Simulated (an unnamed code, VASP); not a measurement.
**Two plane-wave programs on MgSe**

Contents of INCAR:

```
PREC     = Accurate       # precision mode
ENCUT    = 600            # plane-wave cutoff, eV
EDIFF    = 1E-6           # SCF threshold, eV
ISMEAR   = 0              # smearing method
SIGMA    = 0.1            # smearing width, eV
LREAL    = False          # projectors in reciprocal space
LASPH    = True           # aspherical terms in the spheres
NELM     = 120            # most SCF steps
ALGO     = Normal         # electronic algorithm
ISIF     = 2              # what is computed and relaxed
LWAVE    = False          # write WAVECAR
LCHARG   = False          # write CHGCAR
GGA      = PS             # functional
NBANDS   = 11             # bands
GGA_COMPAT= False
```

Contents of KPOINTS:

```
regular mesh
0
Gamma
  6 6 6
```

POSCAR

```
MgSe
1.0
    0.0000000000      3.2100666385      3.2100666385
    3.2100666385      0.0000000000      3.2100666385
    3.2100666385      3.2100666385      0.0000000000
Mg Se
1 1
Direct
    0.0000000000      0.0000000000      0.0000000000
    0.7500000000      0.7500000000      0.7500000000
```

Input for the unnamed code:

```yaml
crystal:
  lattice:
    - [0.0, 3.2100666385, 3.2100666385]
    - [3.2100666385, 0.0, 3.2100666385]
    - [3.2100666385, 3.2100666385, 0.0]
  atoms:
    - { symbol: Mg, position: [0.0, 0.0, 0.0] }
    - { symbol: Se, position: [0.75, 0.75, 0.75] }
basis:
  ecutwfc: 420
kpoints:
  mp_grid: { grid: [6, 6, 6] }
hamiltonian:
  xc: pbesol
scf:
  occupations: { method: gaussian, width: 0.1 }
output:
  forces: true
  stress: true
  eigenvalues: true
```

Alike in both runs: task single point; functional PBEsol; k mesh 6 × 6 × 6; occupations gaussian, width 0.1 eV; no spin polarisation.

```csv
,VASP,unnamed code
version,VASP 6.6.1,unnamed code
potentials or method,"VASP PAW PBE potentials, release 64 (Mg, Se), cutoff 600 eV","scalar-relativistic, plane waves, PAW"
valence electrons in the cell,8,26
```

|  | VASP | unnamed code | unnamed code less VASP |
| --- | --- | --- | --- |
| gap on the k mesh at the Fermi level (eV) | 1.64 | 1.64 | +0.003 |
| least direct gap on the mesh (eV) | 1.64 | 1.64 | +0.003 |
| pressure (GPa) | -6.9 | -6.9 | +0.04 |

VASP's potentials were made for PBE, not for PBEsol. With one functional, cell and mesh, what is left measures potentials, basis and numerics. VASP's potentials hold 8 valence electrons a cell and the unnamed code's 26, so a difference there can come from the potentials and not from the codes.
